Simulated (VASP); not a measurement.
# InSb (F-43m) in VASP: single point with LDA

Aim: the single point of InSb with LDA.

All numbers are computed with VASP 6.6.1; they aren't measurements. Logs are shortened: lines on timing, memory, paths and dates and some standing lists are left out, and cuts for length are marked.

## 1. The cell of the first run

Symmetry: F-43m, No. 216, cubic system. Conventional cell: a = 6.559 Å, b = 6.559 Å, c = 6.559 Å, α = 90.00°, β = 90.00°, γ = 90.00°. Within 3.7 Å of In (site symmetry -43m) lie 4 Sb at 2.84 Å. Within 3.7 Å of Sb (site symmetry -43m) lie 4 In at 2.84 Å.

## 2. Single point, LDA

INCAR reads:

```
ALGO = Normal
EDIFF = 1E-6
ENCUT = 500
GGA = CA
GGA_COMPAT = F
ISIF = 2
ISMEAR = -1
LASPH = T
LCHARG = T
LELF = T
LREAL = F
LVHAR = T
LWAVE = F
NBANDS = 16
NELM = 120
PREC = Accurate
SIGMA = 0.02
```

KPOINTS reads:

```
k-points
0
Gamma
  4 4 4
```

POSCAR reads:

```
InSb
1.0
    0.0000000000      3.2795130136      3.2795130136
    3.2795130136      0.0000000000      3.2795130136
    3.2795130136      3.2795130136      0.0000000000
In Sb
1 1
Direct
    0.0000000000      0.0000000000      0.0000000000
    0.2500000000      0.2500000000      0.2500000000
```

Potentials or basis: VASP PAW LDA potentials, release 64 (In_d, Sb).

Started as:

```bash
> cat potpaw_LDA.64/In_d/POTCAR potpaw_LDA.64/Sb/POTCAR > POTCAR
> mpirun -np 1 vasp_std > vasp.out
```

OUTCAR:

```text
EDIFF = 1E-6
   ENCUT = 500
   GGA = CA
   ISIF = 2
   ISMEAR = -1
   LASPH = T
   LREAL = F
   NELM = 120
   PREC = Accurate

 ion  position               nearest neighbor table
   1  0.000  0.000  0.000-   2 2.84   2 2.84   2 2.84   2 2.84
   2  0.250  0.250  0.250-   1 2.84   1 2.84   1 2.84   1 2.84

  LATTYP: Found a face centered cubic cell.
 ALAT       =     6.5590260272

  Lattice vectors:

 A1 = (   0.0000000000,   3.2795130136,   3.2795130136)
 A2 = (   3.2795130136,   0.0000000000,   3.2795130136)
 A3 = (   3.2795130136,   3.2795130136,   0.0000000000)

Analysis of symmetry for initial positions (statically):
=====================================================================
 Subroutine PRICEL returns:
 Original cell was already a primitive cell.

 Routine SETGRP: Setting up the symmetry group for a
 face centered cubic supercell.

 Subroutine GETGRP returns: Found 24 space group operations
 (whereof 24 operations were pure point group operations)
 out of a pool of 48 trial point group operations.

The static configuration has the point symmetry T_d .

Analysis of symmetry for dynamics (positions and initial velocities):
=====================================================================
 Subroutine PRICEL returns:
 Original cell was already a primitive cell.

 Routine SETGRP: Setting up the symmetry group for a
 face centered cubic supercell.

 Subroutine GETGRP returns: Found 24 space group operations
 (whereof 24 operations were pure point group operations)
 out of a pool of 48 trial point group operations.

The dynamic configuration has the point symmetry T_d .

 Subroutine INISYM returns: Found 24 space group operations
 (whereof 24 operations are pure point group operations),
 and found     1 'primitive' translations

----------------------------------------------------------------------------------------

                                     Primitive cell

  volume of cell :      70.5437

  direct lattice vectors                    reciprocal lattice vectors
     0.000000000  3.279513014  3.279513014    -0.152461661  0.152461661  0.152461661
     3.279513014  0.000000000  3.279513014     0.152461661 -0.152461661  0.152461661
     3.279513014  3.279513014  0.000000000     0.152461661  0.152461661 -0.152461661

  length of vectors
     4.637931782  4.637931782  4.637931782     0.264071342  0.264071342  0.264071342

  position of ions in fractional coordinates (direct lattice)
     0.000000000  0.000000000  0.000000000
     0.250000000  0.250000000  0.250000000

  ion indices of the primitive-cell ions
   primitive index   ion index
                 1           1
                 2           2

----------------------------------------------------------------------------------------

 KPOINTS: k-points

Automatic generation of k-mesh.
 Grid dimensions read from file:
 generate k-points for:    4    4    4

 Generating k-lattice:

  Cartesian coordinates                     Fractional coordinates (reciprocal lattice)
    -0.038115415  0.038115415  0.038115415     0.250000000  0.000000000  0.000000000
     0.038115415 -0.038115415  0.038115415     0.000000000  0.250000000  0.000000000
     0.038115415  0.038115415 -0.038115415     0.000000000  0.000000000  0.250000000

  Length of vectors
     0.066017836  0.066017836  0.066017836

  Shift w.r.t. Gamma in fractional coordinates (k-lattice)
     0.000000000  0.000000000  0.000000000

 Subroutine IBZKPT returns following result:
 ===========================================

 Found      8 irreducible k-points:

 Following reciprocal coordinates:
            Coordinates               Weight
  0.000000  0.000000  0.000000      1.000000
  0.250000  0.000000  0.000000      8.000000
  0.500000  0.000000  0.000000      4.000000
  0.250000  0.250000  0.000000      6.000000
  0.500000  0.250000  0.000000     24.000000
 -0.250000  0.250000  0.000000     12.000000
  0.500000  0.500000  0.000000      3.000000
 -0.250000  0.500000  0.250000      6.000000
   k-points           NKPTS =      8   k-points in BZ     NKDIM =      8   number of bands    NBANDS=     16
   number of dos      NEDOS =    301   number of ions     NIONS =      2
   total plane-waves  NPLWV =  46656
   dimension x,y,z NGX =    36 NGY =   36 NGZ =   36
   dimension x,y,z NGXF=    72 NGYF=   72 NGZF=   72
   ions per type =               1   1
   NGX,Y,Z   is equivalent  to a cutoff of  12.90, 12.90, 12.90 a.u.
   NGXF,Y,Z  is equivalent  to a cutoff of  25.81, 25.81, 25.81 a.u.
 SYSTEM =  unknown system
   PREC   = accura    normal or accurate (medium, high low for compatibility)
   ISTART =      0    job   : 0-new  1-cont  2-samecut
   ICHARG =      2    charge: 1-file 2-atom 10-const
   ISPIN  =      1    spin polarized calculation?
   LNONCOLLINEAR =      F non collinear calculations
   LSORBIT =      F    spin-orbit coupling
   LASPH  =      T    aspherical Exc in radial PAW
   ENCUT  =  500.0 eV  36.75 Ry    6.06 a.u.   8.46  8.46  8.46*2*pi/ulx,y,z
   NELM   =    120;   NELMIN=  2; NELMDL= -5     # of ELM steps
   EDIFF  = 0.1E-05   stopping-criterion for ELM
   LREAL  =      F    real-space projection
   EDIFFG = 0.1E-04   stopping-criterion for IOM
   NSW    =      0    number of steps for IOM
   IBRION =     -1    ionic relax: 0-MD 1-quasi-New 2-CG
   NFREE  =      0    steps in history (QN), initial steepest desc. (CG)
   ISIF   =      2    stress and relaxation
   ISYM   =      2    0-nonsym 1-usesym 2-fastsym
   POTIM  = 0.5000    time-step for ionic-motion
   TEBEG  =    0.0;   TEEND  =   0.0 temperature during run
   PSTRESS=    0.0 pullay stress
   NELECT =      18.0000    total number of electrons
   NUPDOWN=      -1.0000    fix difference up-down
   EMIN   =  10.00;   EMAX   =-10.00  energy-range for DOS
   EFERMI =   0.00;   METHOD = LEGACY
   ISMEAR =    -1;   SIGMA  =   0.02  broadening in eV -4-tet -1-fermi 0-gaus
   EFERMI_NEDOS =   21; number of points for ismear=-14 and -15
   IALGO  =     38    algorithm
   IMIX   =      4    mixing-type and parameters
     AMIX     =   0.40;   BMIX     =  1.00
     AMIX_MAG =   1.60;   BMIX_MAG =  1.00
  volume/ion in A,a.u.               =      35.27       238.03
  Fermi-wavevector in a.u.,A,eV,Ry     =   1.038356  1.962208 14.669575  1.078183
  Thomas-Fermi vector in A             =   2.172837
   LORBIT       =      0    0 simple, 1 ext, 2 COOP (PROOUT), +10 PAW based schemes
   GGA     = CA    functional components
   LHFCALC =     F    Hartree Fock is set to
   AEXX    =    0.0000 exact exchange contribution
   IVDW    =     0    specifies the selected vdW correction
   LEPSILON=     F    determine dielectric tensor
   LRPA    =     F    only Hartree local field effects (RPA)
 non-spin polarized calculation
  energy-cutoff  :      500.00
  volume of cell :       70.54
 maximum number of plane-waves:      1812
 NGX is ok and might be reduce to    36

 number of electron      17.9999999 magnetization

 Free energy of the ion-electron system (eV)
  ---------------------------------------------------
  ext. energy  EPLUGINS =         0.00000000
  ---------------------------------------------------
  free energy    TOTEN  =        -8.04597850 eV

  energy without entropy =       -8.04478503  energy(sigma->0) =       -8.04538177

 E-fermi :   4.5578     XC(G=0):  -8.8261

 val. band max:        4.5439206344   @ k =   0.0000   0.0000   0.0000
 cond. band min:       4.8817577227   @ k =   0.5000   0.0000   0.0000
 fundamental gap:      0.3378370883
 Fermi energy:         4.5577834757

 k-point     1 :       0.0000    0.0000    0.0000
  band No.  band energies     occupation
      1      -9.9698      2.00000
      2      -9.9698      2.00000
      3      -9.9698      2.00000
      4      -9.8940      2.00000
      5      -9.8940      2.00000
      6      -6.0023      2.00000
[... 8 lines left out ...]
     15      12.7118      0.00000
     16      12.7118      0.00000

 k-point     2 :       0.2500    0.0000    0.0000
  band No.  band energies     occupation
      1      -9.9909      2.00000
      2      -9.9606      2.00000
      3      -9.9606      2.00000
      4      -9.8942      2.00000
      5      -9.8942      2.00000
      6      -5.4914      2.00000
[... 8 lines left out ...]
     15      11.7335      0.00000
     16      11.7335      0.00000

 k-point     3 :       0.5000    0.0000    0.0000
  band No.  band energies     occupation
      1     -10.0116      2.00000
      2      -9.9532      2.00000
      3      -9.9532      2.00000
      4      -9.8925      2.00000
      5      -9.8925      2.00000
      6      -4.7191      2.00000
[... 8 lines left out ...]
     15      13.5294      0.00000
     16      13.5294      0.00000

 k-point     4 :       0.2500    0.2500    0.0000
  band No.  band energies     occupation
      1     -10.0073      2.00000
      2      -9.9507      2.00000
      3      -9.9507      2.00000
      4      -9.9017      2.00000
      5      -9.8900      2.00000
      6      -5.3117      2.00000
[... 8 lines left out ...]
     15      13.0340      0.00000
     16      13.3181      0.00000

 k-point     5 :       0.5000    0.2500    0.0000
  band No.  band energies     occupation
      1     -10.0239      2.00000
      2      -9.9445      2.00000
      3      -9.9414      2.00000
      4      -9.9018      2.00000
      5      -9.8900      2.00000
      6      -4.4882      2.00000
[... 8 lines left out ...]
     15      13.7572      0.00000
     16      14.0136      0.00000

 k-point     6 :      -0.2500    0.2500    0.0000
  band No.  band energies     occupation
      1     -10.0122      2.00000
      2      -9.9499      2.00000
      3      -9.9498      2.00000
      4      -9.8958      2.00000
      5      -9.8943      2.00000
      6      -4.7924      2.00000
[... 8 lines left out ...]
     15      12.4757      0.00000
     16      14.1341      0.00000

 k-point     7 :       0.5000    0.5000    0.0000
  band No.  band energies     occupation
      1     -10.0412      2.00000
      2      -9.9309      2.00000
      3      -9.9309      2.00000
      4      -9.9110      2.00000
      5      -9.8860      2.00000
      6      -4.1488      2.00000
[... 8 lines left out ...]
     15      14.5696      0.00000
     16      14.6632      0.00000

 k-point     8 :      -0.2500    0.5000    0.2500
  band No.  band energies     occupation
      1     -10.0294      2.00000
      2      -9.9446      2.00000
      3      -9.9332      2.00000
      4      -9.9023      2.00000
      5      -9.8919      2.00000
      6      -4.1167      2.00000
[... 8 lines left out ...]
     15      13.9990      0.00000
     16      14.7789      0.00000

------------------------ aborting loop because EDIFF is reached ----------------------------------------

  FORCE on cell =-STRESS in cart. coord.  units (eV):
  Direction    XX          YY          ZZ          XY          YZ          ZX
  --------------------------------------------------------------------------------------
  -------------------------------------------------------------------------------------
  Total       -0.6839584     -0.6839584     -0.6839584     -0.0000000      0.0000000     -0.0000000
  in kB      -15.5339617    -15.5339617    -15.5339617     -0.0000000      0.0000000     -0.0000000
  external PRESSURE =     -15.5339617 kB  Pullay stress =       0.0000000 kB

 VOLUME and BASIS-vectors are now :
 -----------------------------------------------------------------------------
  energy-cutoff  :      500.00
  volume of cell :       70.54
      direct lattice vectors                 reciprocal lattice vectors
     0.000000000  3.279513014  3.279513014    -0.152461661  0.152461661  0.152461661
     3.279513014  0.000000000  3.279513014     0.152461661 -0.152461661  0.152461661
     3.279513014  3.279513014  0.000000000     0.152461661  0.152461661 -0.152461661

 POSITION                                       TOTAL-FORCE (eV/Angst)
 -----------------------------------------------------------------------------------
      0.00000      0.00000      0.00000        -0.000000     -0.000000     -0.000000
      1.63976      1.63976      1.63976         0.000000      0.000000      0.000000
 -----------------------------------------------------------------------------------
    total drift:                                0.000000      0.000000     -0.000000

  FREE ENERGIE OF THE ION-ELECTRON SYSTEM (eV)
  ---------------------------------------------------
  free  energy   TOTEN  =        -8.0459785032 eV

  energy  without entropy=       -8.0447850350  energy(sigma->0) =       -8.04538177
```

It took 17 s on 1 thread of Intel Xeon 8481C, shared host; peak memory 0.17 GiB.

What came out:

```yaml
Free_energy: -8.0460 eV
Pressure: -1.6 GPa
Band_gap_on_the_k_mesh: zero (filled and empty bands touch)
```

Levels at points of the mesh, in eV from the Fermi level:
| k point | band 5 | band 6 | band 7 | band 8 | band 9 | band 10 | band 11 | band 12 | band 13 | band 14 |
| --- | --- | --- | --- | --- | --- | --- | --- | --- | --- | --- |
| (0.00, 0.00, 0.00) | -14.45 | -10.56 | -0.60 | -0.01 | -0.01 | -0.01 | 2.87 | 2.87 | 2.87 | 5.45 |
| (0.50, 0.00, 0.00) | -14.45 | -9.28 | -5.54 | -0.98 | -0.98 | 0.32 | 3.72 | 3.72 | 5.91 | 7.89 |
| (0.50, 0.50, 0.00) | -14.44 | -8.71 | -5.86 | -2.18 | -2.18 | 1.23 | 1.26 | 7.79 | 7.79 | 8.38 |

Caveat: the k points lie up to 0.41 Å⁻¹ apart; semilocal functionals underestimate gaps, and a narrow one can read as zero; spin-orbit coupling is left out, which moves the levels of the heavy elements.

The gap in the log of VASP goes by the Fermi energy; the results here count the filled bands.